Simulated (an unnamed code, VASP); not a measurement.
**AgPt6: VASP beside the unnamed code**

```
Pt Ag
1.0
     2.77469    0.00000    0.00000
     1.38734    2.40295    0.00000
     0.00000    0.00000   30.59313
Pt Ag
6 1
Cartesian
  0.0000 0.0000 8.5038
  1.3873 0.8010 10.7809
  2.7747 1.6020 13.0265
  0.0000 0.0000 15.2702
  1.3873 0.8010 17.5275
  2.7747 1.6020 19.8149
  0.0000 0.0000 22.1522
```

Alike in both runs: functional PBEsol; k mesh 18 × 18 × 1; occupations gaussian, width 0.1 eV; no spin polarisation.

The unnamed code relaxed the structure, and its values are those at the end. VASP's run is a single point on that final structure, the one shown.

|  | VASP | unnamed code |
| --- | --- | --- |
| version | VASP 6.6.1 | unnamed code |
| potentials or method | VASP PAW PBE potentials, release 64 (Pt, Ag) | scalar-relativistic, plane waves, PAW |
| plane-wave cutoff (eV) | 400 | 420 |
| valence electrons in the cell | 71 | 127 |

VASP gave:

| Quantity | Value |
| --- | --- |
| rms of the force components (eV/Å) | 0.005 |

Q: What did the unnamed code give for the same quantities?

A: rms of the force components (eV/Å): 0.001.

VASP's potentials were made for PBE, not for PBEsol. VASP's potentials hold 71 valence electrons a cell and the unnamed code's 127, so a difference there can come from the potentials and not from the codes.

Spin-orbit coupling is off throughout.

Run times:

|  | VASP | unnamed code |
| --- | --- | --- |
| wall time | not given | 47 s |
| run on | 1 core | 4 threads |
| processor | virtual AMD Turin | Arm Neoverse V1 |
| launch command | `mpirun -np 1 vasp_std > vasp.out` | `dft run input.yaml --threads 4 --pin off --max-ram 8192MiB --backend cpu --events-out ev --progress --plain --runs-dir out` |

Each time is that of a single run on a host shared with other jobs, which can slow it. The unnamed code's time covers its whole relaxation, of 5 steps. The unnamed code was a development build. These times show the scale of the cost.
